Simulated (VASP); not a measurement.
Set up this calculation in VASP 6.6.1, as the native input.

| Quantity | Value |
| --- | --- |
| Task | single point |
| Functional | PBEsol |
| Potentials or basis | VASP PAW PBE potentials, release 64 (In_d, Sb) |
| Cutoff | 520 eV |
| k mesh | 12 × 12 × 12 |
| Occupations | gaussian, width 0.15 eV |
| Spin | no spin polarisation |
| Dipole correction | no |
| Further INCAR settings | ALGO = Normal; EDIFF = 1e-06; NBANDS = 16 |

The structure of InSb lies in POSCAR:

```
InSb
1.0
    0.0000000000      3.1905135000      3.2876865000
    3.1905135000      0.0000000000      3.2876865000
    3.1905135000      3.1905135000      0.0000000000
In Sb
1 1
Direct
    0.0000000000      0.0000000000      0.0000000000
    0.7500000000      0.7500000000      0.7500000000
```

This cell differs from its parent crystal: strain -0.015 along x and y, +0.015 along z.

One way to write it, as run:

INCAR

```
SYSTEM = InSb
ALGO = Normal ; EDIFF = 1E-6
ENCUT = 520 ; GGA = PS
ISIF = 2 ; ISMEAR = 0
LASPH = .True. ; LCHARG = .False.
LREAL = .False. ; LWAVE = .False.
NBANDS = 16 ; NELM = 60
PREC = Accurate ; SIGMA = 0.15
```

KPOINTS

```
k-points
0
Gamma
  12 12 12
  0 0 0
```

Potentials or basis: VASP PAW PBE potentials, release 64 (In_d, Sb).

Command:

```bash
$ cat potpaw_PBE.64/In_d/POTCAR potpaw_PBE.64/Sb/POTCAR > POTCAR
$ mpirun -np 1 vasp_std > vasp.out
```

Results of the run:

```yaml
Pressure: 1.6 GPa
Band_gap_on_the_k_mesh: zero (filled and empty bands touch)
```

Caveat: the cell differs from its parent crystal (strain -0.015 along x and y, +0.015 along z); semilocal functionals underestimate gaps, and a narrow one can read as zero; the PAW data sets were made with another functional, which shifts forces and pressure a little; spin-orbit coupling is left out, which moves the levels of the heavy elements.

It took 3.9 min on 1 thread of Intel(R) Xeon(R) Platinum 8375C CPU @ 2.90GHz (Ice Lake), with other jobs on the host, peak memory 0.33 GiB.
